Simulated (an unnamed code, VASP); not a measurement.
One calculation of P, two programs

```
CELL_PARAMETERS angstrom
1.65825 -5.14894 0.00000
1.65825 5.14894 0.00000
0.00000 0.00000 4.20333
ATOMIC_POSITIONS crystal
P 0.39482 0.60518 0.57324
P 0.60518 0.39482 0.42676
P 0.89482 0.10518 0.92676
P 0.10518 0.89482 0.07324
```

Alike in both runs: functional PBEsol; k mesh 14 × 14 × 10; occupations gaussian, width 0.05 eV; no spin polarisation.

The unnamed code relaxed the structure, and its values are those at the end. VASP's run is a single point on that final structure, the one shown.

```csv
,VASP,unnamed code
version,VASP 6.6.1,unnamed code
potentials or method,"VASP PAW PBE potentials, release 64 (P)","scalar-relativistic, plane waves, PAW"
plane-wave cutoff (eV),520,600
valence electrons in the cell,20,20
```

|  | VASP | unnamed code | unnamed code less VASP |
| --- | --- | --- | --- |
| pressure (GPa) | -0.1 | 0.0 | +0.08 |
| rms of the force components (eV/Å) | 0.017 | 0.006 | -0.0110 |

VASP's potentials were made for PBE, not for PBEsol. The functional is the same, so the differences come from potentials, cutoffs and numerics.
